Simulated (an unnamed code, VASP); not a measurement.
## Al: VASP beside the unnamed code

File INCAR:

```
SYSTEM = Al
ALGO = Fast
EDIFF = 1E-7
EDIFFG = -0.04
ENCUT = 600
GGA = PE
IBRION = 2
ISIF = 3
ISMEAR = 0
LASPH = .TRUE.
LCHARG = .FALSE.
LREAL = .FALSE.
LWAVE = .FALSE.
NELM = 100
NSW = 90
PREC = Accurate
SIGMA = 0.1
```

Contents of KPOINTS:

```
k-points
0
G
  4 4 4
  0 0 0
```

File POSCAR:

```
Al
1.0
   -3.2343108200      3.2343108200      3.2343108200
    3.2343108200     -3.2343108200      3.2343108200
    3.2343108200      3.2343108200     -3.2343108200
Al
8
Direct
    0.2500000000      0.2500000000      0.2500000000
    0.5000000000      0.0000000000      0.2500000000
    0.0000000000      0.2500000000      0.5000000000
    0.2500000000      0.5000000000      0.0000000000
    0.7500000000      0.7500000000      0.7500000000
    0.5000000000      0.0000000000      0.7500000000
    0.0000000000      0.7500000000      0.5000000000
    0.7500000000      0.5000000000      0.0000000000
```

Input for the unnamed code:

```yaml
crystal:
  lattice:
    - [-3.23431082, 3.23431082, 3.23431082]
    - [3.23431082, -3.23431082, 3.23431082]
    - [3.23431082, 3.23431082, -3.23431082]
  atoms:
    - { symbol: Al, position: [0.25, 0.25, 0.25] }
    - { symbol: Al, position: [0.5, 0.0, 0.25] }
    - { symbol: Al, position: [0.0, 0.25, 0.5] }
    - { symbol: Al, position: [0.25, 0.5, 0.0] }
    - { symbol: Al, position: [0.75, 0.75, 0.75] }
    - { symbol: Al, position: [0.5, 0.0, 0.75] }
    - { symbol: Al, position: [0.0, 0.75, 0.5] }
    - { symbol: Al, position: [0.75, 0.5, 0.0] }
basis:
  ecutwfc: 420
kpoints:
  mp_grid: { grid: [4, 4, 4] }
hamiltonian:
  xc: pbe
scf:
  occupations: { method: gaussian, width: 0.1 }
  lower_state_search: "off"
output:
  forces: true
  stress: true
  eigenvalues: true
relax:
  adjacent_minimum: "off"
  f_tol: 0.04
  max_steps: 70
  cell: { stress_tol: 0.4 }
```

Alike in both runs: task relaxation of cell and atoms; functional PBE; k mesh 4 × 4 × 4; occupations gaussian, width 0.1 eV; no spin polarisation.

```csv
,VASP,unnamed code
version,VASP 6.6.1,unnamed code
potentials or method,"VASP PAW PBE potentials, release 64 (Al), cutoff 600 eV","scalar-relativistic, plane waves, PAW"
valence electrons in the cell,24,24
```

|  | VASP | unnamed code | unnamed code less VASP |
| --- | --- | --- | --- |
| gap on the k mesh at the Fermi level, each at its own relaxed structure (eV) | none | none | - |
| relaxed volume (Å³/atom) | 23.77 | 23.57 | -0.209 |
| relaxed cell length with the largest relative difference (Å) | 6.275 | 6.256 | -0.0184 |

A gap of «none» marks a metal or a gap that the smearing closes.

Noted on VASP's run: the volume moved by over 15 %.

Cost of the runs:

- unnamed code: 8.4 s of wall time on 1 thread of an Arm Neoverse V2, started by `dft run input.yaml --threads 1 --pin off --max-ram 2048MiB --backend cpu --events-out ev --progress --plain --runs-dir out`.

Each run was timed once on a host shared with other jobs, which can slow it. The unnamed code's time covers its whole relaxation, of 6 steps. The unnamed code was a development build. These times show the scale of the cost.
